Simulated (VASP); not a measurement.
# Ir (P1) in VASP: single point with PBE

Aim: the single point of Ir with PBE.

Everything below comes from runs of VASP 6.6.1. Logs are shortened: lines on timing, memory, paths and dates and some standing lists are left out, and cuts for length are marked.

### Step 1. The cell of the first run

The typed cell holds 8 atoms: a = 5.688 Å, b = 5.263 Å, c = 5.454 Å, α = 106.86°, β = 102.33°, γ = 116.90°.

### Step 2. Single point, PBE (atoms moved at random and the cell strained at random)

INCAR reads:

```
SYSTEM = Ir
PREC     = Accurate       ! precision mode
ENCUT    = 560            ! plane-wave cutoff, eV
EDIFF    = 1E-6           ! SCF threshold, eV
ISMEAR   = 0              ! smearing method
SIGMA    = 0.15           ! smearing width, eV
LREAL    = .FALSE.        ! projectors in reciprocal space
LASPH    = .TRUE.         ! aspherical terms in the spheres
NELM     = 120            ! most SCF steps
ALGO     = Normal         ! electronic algorithm
ISIF     = 2              ! what is computed and relaxed
LWAVE    = .FALSE.        ! write WAVECAR
LCHARG   = .FALSE.        ! write CHGCAR
GGA      = PE             ! functional
NBANDS   = 78             ! bands
GGA_COMPAT= .FALSE.
```

KPOINTS reads:

```
regular mesh
0
G
  6 6 6
  0 0 0
```

POSCAR reads:

```
Ir
1.0
    1.7755375666     -2.5164326287      4.7816023978
    1.2229761506     -2.3736332746     -4.5350003904
    2.7172628408      4.7276856341      0.0940986789
Ir
8
Direct
    0.1183122859      0.3504111199      0.3993229414
    0.6111565149      0.7623023218      0.3907127444
   -0.0564398919      0.3445816236      0.7342866622
    0.5000535389      0.7550617776      0.8452997548
    0.4462579339      0.1144183479      0.0888736511
    1.0073048175      0.7856366909      0.1718368313
    0.4884613736      0.2428792410      0.6373482864
    0.8848934272      0.6447088772      0.7323191282
```

Potentials or basis: VASP PAW PBE potentials, release 64 (Ir_sv_GW).

Started as:

```sh
cat potpaw_PBE.64/Ir_sv_GW/POTCAR > POTCAR
mpirun -np 1 vasp_std > vasp.out
```

OUTCAR:

```text
SYSTEM = Ir
   PREC = Accurate
   ENCUT = 560
   EDIFF = 1E-6
   ISMEAR = 0
   LREAL = .FALSE.
   LASPH = .TRUE.
   NELM = 120
   ISIF = 2
   GGA = PE

 ion  position               nearest neighbor table
   1  0.118  0.350  0.399-   3 2.26   4 2.39   6 2.57   7 2.60   2 2.68   8 2.95   2 3.11   6 3.13
                             5 3.18   5 3.28
   2  0.611  0.762  0.391-   3 2.53   8 2.57   1 2.68   4 2.69   6 2.74   4 2.89   5 2.90   7 2.95
                             1 3.11   5 3.12   7 3.25
   3  0.944  0.345  0.734-   8 1.76   1 2.26   7 2.29   2 2.53   6 2.62   4 2.70
   4  0.500  0.755  0.845-   5 2.16   1 2.39   7 2.57   8 2.65   2 2.69   3 2.70   2 2.89   6 2.96
                             7 3.11   8 3.16
   5  0.446  0.114  0.089-   4 2.16   6 2.54   8 2.74   7 2.77   7 2.80   2 2.90   2 3.12   1 3.18
                             8 3.26   1 3.28
   6  0.007  0.786  0.172-   8 2.14   5 2.54   1 2.57   3 2.62   7 2.69   2 2.74   4 2.96   7 3.04
                             1 3.13
   7  0.488  0.243  0.637-   8 2.09   3 2.29   4 2.57   1 2.60   6 2.69   5 2.77   5 2.80   2 2.95
                             6 3.04   4 3.11   2 3.25
   8  0.885  0.645  0.732-   3 1.76   7 2.09   6 2.14   2 2.57   4 2.65   5 2.74   1 2.95   4 3.16
                             5 3.26

  LATTYP: Found a triclinic cell.
 ALAT       =     5.4537494774
 B/A-ratio  =     1.5915063024
 C/A-ratio  =     2.1353679629
 COS(alpha) =     0.0000400537
 COS(beta)  =     0.5969900493
 COS(gamma) =     0.7682343293

  Lattice vectors:

 A1 = (  -2.7172628408,  -4.7276856341,  -0.0940986789)
 A2 = (  -0.9417252742,  -7.2441182628,   4.6875037189)
 A3 = ( -10.2085769654,  -2.0488727362,  -5.2164017630)

Analysis of symmetry for initial positions (statically):
=====================================================================
 Subroutine PRICEL returns:
 Original cell was already a primitive cell.

 Routine SETGRP: Setting up the symmetry group for a
 triclinic supercell.

 Subroutine GETGRP returns: Found  1 space group operations
 (whereof  1 operations were pure point group operations)
 out of a pool of  2 trial point group operations.

The static configuration has the point symmetry C_1 .

Analysis of symmetry for dynamics (positions and initial velocities):
=====================================================================
 Subroutine PRICEL returns:
 Original cell was already a primitive cell.

 Routine SETGRP: Setting up the symmetry group for a
 triclinic supercell.

 Subroutine GETGRP returns: Found  1 space group operations
 (whereof  1 operations were pure point group operations)
 out of a pool of  2 trial point group operations.

The dynamic configuration has the point symmetry C_1 .

 Subroutine INISYM returns: Found  1 space group operations
 (whereof  1 operations are pure point group operations),
 and found     1 'primitive' translations

----------------------------------------------------------------------------------------

                                     Primitive cell

  volume of cell :     127.4569

  direct lattice vectors                    reciprocal lattice vectors
     1.775537567 -2.516432629  4.781602398     0.166461753 -0.097584890  0.095966805
     1.222976151 -2.373633275 -4.535000390     0.179219049 -0.100628478 -0.119506996
     2.717262841  4.727685634  0.094098679     0.178584227  0.109055283 -0.008920175

  length of vectors
     5.687590730  5.262702170  5.453749477     0.215503952  0.237755084  0.209439610

  position of ions in fractional coordinates (direct lattice)
     0.118312286  0.350411120  0.399322941
     0.611156515  0.762302322  0.390712744
     0.943560108  0.344581624  0.734286662
     0.500053539  0.755061778  0.845299755
     0.446257934  0.114418348  0.088873651
     0.007304817  0.785636691  0.171836831
     0.488461374  0.242879241  0.637348286
     0.884893427  0.644708877  0.732319128

  ion indices of the primitive-cell ions
   primitive index   ion index
                 1           1
                 2           2
                 3           3
                 4           4
                 5           5
                 6           6
                 7           7
                 8           8

----------------------------------------------------------------------------------------

 KPOINTS: regular mesh

Automatic generation of k-mesh.
 Grid dimensions read from file:
 generate k-points for:    6    6    6

 Generating k-lattice:

  Cartesian coordinates                     Fractional coordinates (reciprocal lattice)
     0.027743625 -0.016264148  0.015994467     0.166666667 -0.000000000  0.000000000
     0.029869841 -0.016771413 -0.019917833     0.000000000  0.166666667  0.000000000
     0.029764038  0.018175880 -0.001486696    -0.000000000 -0.000000000  0.166666667

  Length of vectors
     0.035917325  0.039625847  0.034906602

  Shift w.r.t. Gamma in fractional coordinates (k-lattice)
     0.000000000  0.000000000  0.000000000

 Subroutine IBZKPT returns following result:
 ===========================================

 Found    112 irreducible k-points:

 Following reciprocal coordinates:
            Coordinates               Weight
  0.000000  0.000000  0.000000      1.000000
  0.166667 -0.000000 -0.000000      2.000000
  0.333333 -0.000000  0.000000      2.000000
  0.500000  0.000000 -0.000000      1.000000
  0.000000  0.166667 -0.000000      2.000000
  0.166667  0.166667 -0.000000      2.000000
[... 16 lines left out ...]
  0.333333  0.000000  0.166667      2.000000
  0.500000 -0.000000  0.166667      2.000000
 [... further k-points ...]
   k-points           NKPTS =    112   k-points in BZ     NKDIM =    112   number of bands    NBANDS=     78
   number of dos      NEDOS =    301   number of ions     NIONS =      8
   total plane-waves  NPLWV =  84672
   dimension x,y,z NGX =    48 NGY =   42 NGZ =   42
   dimension x,y,z NGXF=    96 NGYF=   84 NGZF=   84
   ions per type =               8
   NGX,Y,Z   is equivalent  to a cutoff of  14.03, 13.27, 12.80 a.u.
   NGXF,Y,Z  is equivalent  to a cutoff of  28.06, 26.54, 25.61 a.u.
 SYSTEM =  Ir
   PREC   = accura    normal or accurate (medium, high low for compatibility)
   ISTART =      0    job   : 0-new  1-cont  2-samecut
   ICHARG =      2    charge: 1-file 2-atom 10-const
   ISPIN  =      1    spin polarized calculation?
   LNONCOLLINEAR =      F non collinear calculations
   LSORBIT =      F    spin-orbit coupling
   LASPH  =      T    aspherical Exc in radial PAW
   ENCUT  =  560.0 eV  41.16 Ry    6.42 a.u.  10.97 10.15 10.52*2*pi/ulx,y,z
   NELM   =    120;   NELMIN=  2; NELMDL= -5     # of ELM steps
   EDIFF  = 0.1E-05   stopping-criterion for ELM
   LREAL  =      F    real-space projection
   EDIFFG = 0.1E-04   stopping-criterion for IOM
   NSW    =      0    number of steps for IOM
   IBRION =     -1    ionic relax: 0-MD 1-quasi-New 2-CG
   NFREE  =      0    steps in history (QN), initial steepest desc. (CG)
   ISIF   =      2    stress and relaxation
   ISYM   =      2    0-nonsym 1-usesym 2-fastsym
   POTIM  = 0.5000    time-step for ionic-motion
   TEBEG  =    0.0;   TEEND  =   0.0 temperature during run
   PSTRESS=    0.0 pullay stress
   NELECT =     136.0000    total number of electrons
   NUPDOWN=      -1.0000    fix difference up-down
   EMIN   =  10.00;   EMAX   =-10.00  energy-range for DOS
   EFERMI =   0.00;   METHOD = LEGACY
   ISMEAR =     0;   SIGMA  =   0.15  broadening in eV -4-tet -1-fermi 0-gaus
   EFERMI_NEDOS =   21; number of points for ismear=-14 and -15
   IALGO  =     38    algorithm
   IMIX   =      4    mixing-type and parameters
     AMIX     =   0.40;   BMIX     =  1.00
     AMIX_MAG =   1.60;   BMIX_MAG =  1.00
  volume/ion in A,a.u.               =      15.93       107.52
  Fermi-wavevector in a.u.,A,eV,Ry     =   1.672887  3.161299 38.076609  2.798552
  Thomas-Fermi vector in A             =   2.757955
   LORBIT       =      0    0 simple, 1 ext, 2 COOP (PROOUT), +10 PAW based schemes
   GGA     = PE    functional components
   LHFCALC =     F    Hartree Fock is set to
   AEXX    =    0.0000 exact exchange contribution
   IVDW    =     0    specifies the selected vdW correction
   LEPSILON=     F    determine dielectric tensor
   LRPA    =     F    only Hartree local field effects (RPA)
 non-spin polarized calculation
 Gauss-broadening in eV      SIGMA  =   0.15
  energy-cutoff  :      560.00
  volume of cell :      127.46
 maximum number of plane-waves:      3858
 NGX is ok and might be reduce to    48

 number of electron     136.0000000 magnetization

 Free energy of the ion-electron system (eV)
  ---------------------------------------------------
  ext. energy  EPLUGINS =         0.00000000
  ---------------------------------------------------
  free energy    TOTEN  =       -51.32858232 eV

  energy without entropy =      -51.22702366  energy(sigma->0) =      -51.27780299

 E-fermi :  11.0670     XC(G=0): -13.4886

 val. band max:       11.0664082594   @ k =  -0.3333   0.5000   0.1667
 cond. band min:      11.0678712439   @ k =   0.0000   0.1667   0.5000
 fundamental gap:      0.0014629845
 Fermi energy:        11.0669876630

 k-point     1 :       0.0000    0.0000    0.0000
  band No.  band energies     occupation
      1     -84.8555      2.00000
      2     -83.1114      2.00000
      3     -82.0195      2.00000
      4     -81.7141      2.00000
      5     -81.6561      2.00000
      6     -81.4730      2.00000
[... 70 lines left out ...]
     77      14.2186      0.00000
     78      14.6574      0.00000

 k-point     2 :       0.1667   -0.0000   -0.0000
  band No.  band energies     occupation
      1     -84.8556      2.00000
      2     -83.1115      2.00000
      3     -82.0195      2.00000
      4     -81.7148      2.00000
      5     -81.6557      2.00000
      6     -81.4732      2.00000
[... 70 lines left out ...]
     77      14.0765      0.00000
     78      14.7411      0.00000
[... 1699 lines left out ...]
     77      14.8045      0.00000
     78      15.4870      0.00000

 k-point    24 :       0.5000   -0.0000    0.1667
  band No.  band energies     occupation
      1     -84.8556      2.00000
      2     -83.1117      2.00000
      3     -82.0195      2.00000
      4     -81.7160      2.00000
      5     -81.6547      2.00000
      6     -81.4733      2.00000
[... 70 lines left out ...]
     77      14.7419      0.00000
     78      15.2796      0.00000

 [... further k-points ...]

------------------------ aborting loop because EDIFF is reached ----------------------------------------

  FORCE on cell =-STRESS in cart. coord.  units (eV):
  Direction    XX          YY          ZZ          XY          YZ          ZX
  --------------------------------------------------------------------------------------
  -------------------------------------------------------------------------------------
  Total       47.5236472     45.6620599    102.5366631     -6.3457267     11.4234286    -17.3395766
  in kB      597.3886449    573.9878508   1288.9212401    -79.7679739    143.5964398   -217.9644620
  external PRESSURE =     820.0992453 kB  Pullay stress =       0.0000000 kB

 VOLUME and BASIS-vectors are now :
 -----------------------------------------------------------------------------
  energy-cutoff  :      560.00
  volume of cell :      127.46
      direct lattice vectors                 reciprocal lattice vectors
     1.775537567 -2.516432629  4.781602398     0.166461753 -0.097584890  0.095966805
     1.222976151 -2.373633275 -4.535000390     0.179219049 -0.100628478 -0.119506996
     2.717262841  4.727685634  0.094098679     0.178584227  0.109055283 -0.008920175

 POSITION                                       TOTAL-FORCE (eV/Angst)
 -----------------------------------------------------------------------------------
      1.72368      0.75840     -0.98582        -4.603316     -6.578106      0.950491
      3.07908     -1.50019     -0.49797        -1.955060     -0.742358     -0.239319
      4.09199      0.27916      3.01815        -2.802009     18.686715     48.466970
      4.10819      0.94572     -0.95361         0.477238     -1.789536      4.786050
      1.17377     -0.97440      1.62330         4.144240      0.470253     -5.963033
      1.44071     -1.07080     -3.51176         7.879180      9.475080     -0.936407
      2.89616      1.20750      1.29414       -12.875505     13.210812     -2.671301
      4.34953     -0.29490      1.37636         9.735233    -32.732859    -44.393453
 -----------------------------------------------------------------------------------
    total drift:                                0.000046      0.000410      0.000037

  FREE ENERGIE OF THE ION-ELECTRON SYSTEM (eV)
  ---------------------------------------------------
  free  energy   TOTEN  =       -51.3285823220 eV

  energy  without entropy=      -51.2270236562  energy(sigma->0) =      -51.27780299
```

Run time: 45 min. Hardware: 1 thread of AMD EPYC 9R14 (Zen 4), shared host; peak memory 0.82 GiB.

Results:

```yaml
Free_energy: -51.3286 eV
Pressure: 82.0 GPa
Largest_force: 56.009 eV/Å
Band_gap_on_the_k_mesh: zero (bands 68 and 69 overlap by 0.30 eV)
```

Forces in eV/Å, atoms in the order of the input:
```
Ir   -4.603  -6.578   0.950
Ir   -1.955  -0.742  -0.239
Ir   -2.802  18.687  48.467
Ir    0.477  -1.790   4.786
Ir    4.144   0.470  -5.963
Ir    7.879   9.475  -0.936
Ir  -12.876  13.211  -2.671
Ir    9.735 -32.733 -44.393
```

Caveat: the cell differs from its parent crystal (atoms moved at random and the cell strained at random); atoms lie so close that the PAW spheres overlap strongly, which falsifies energies and pressures; the stress differs along the axes, from 57 to 129 GPa; spin-orbit coupling is left out, which moves the levels of the heavy elements; forces of over 1 eV/Å act on the atoms, so gaps and moduli don't describe the material at rest.
